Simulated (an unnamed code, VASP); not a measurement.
**Two plane-wave programs on CuH2**

```xyz
6
Lattice="4.7838 0.0000 0.0000 0.0000 4.7876 0.0000 0.0000 0.0000 2.3935" Properties=species:S:1:pos:R:3 pbc="T T T"
Cu    0.0000    0.0000    0.0000
Cu    2.3919    2.3938    1.1968
H     3.1825    3.1833    0.0000
H     3.9932    0.7895    1.1968
H     0.7906    3.9981    1.1968
H     1.6013    1.6043    0.0000
```

Change from the starting cell: ordered vacancies on the cation sites of nickel arsenide (Pnnm, No. 58).

Alike in both runs: functional PBE; k mesh 8 × 8 × 16; occupations gaussian, width 0.1 eV; no spin polarisation.

The unnamed code relaxed the structure, and its values are those at the end. VASP's run is a single point on that final structure, the one shown.

|  | VASP | unnamed code |
| --- | --- | --- |
| version | VASP 6.6.1 | unnamed code |
| potentials or method | VASP PAW PBE potentials, release 64 (Cu, H) | scalar-relativistic, plane waves, PAW |
| plane-wave cutoff (eV) | 520 | 420 |
| valence electrons in the cell | 26 | 42 |

The unnamed code gave:

| Quantity | Value |
| --- | --- |
| gap on the k mesh at the Fermi level (eV) | none |
| pressure (GPa) | 0.0 |
| rms of the force components (eV/Å) | 0.000 |

**Question.** What did VASP give for the same quantities?

**Answer.** gap on the k mesh at the Fermi level (eV): none; pressure (GPa): 0.1; rms of the force components (eV/Å): 0.007.

A gap of «none» marks a metal or a gap that the smearing closes. VASP's potentials hold 26 valence electrons a cell and the unnamed code's 42, so a difference there can come from the potentials and not from the codes.

Time and hardware:

|  | unnamed code | VASP |
| --- | --- | --- |
| wall time | 29 s | not given |
| run on | 1 thread | 1 core |
| processor | Intel Xeon at 2.7 GHz | AMD EPYC 9R45 (Zen 5) |
| launch command | `dft run input.yaml --threads 1 --pin off --max-ram 2560MiB --backend cpu --events-out ev --progress --plain --runs-dir out` | `mpirun -np 1 vasp_std > vasp.out` |

Each run was timed once on a host shared with other jobs, which can slow it. The unnamed code's time covers its whole relaxation, of 2 steps. The unnamed code was a development build.
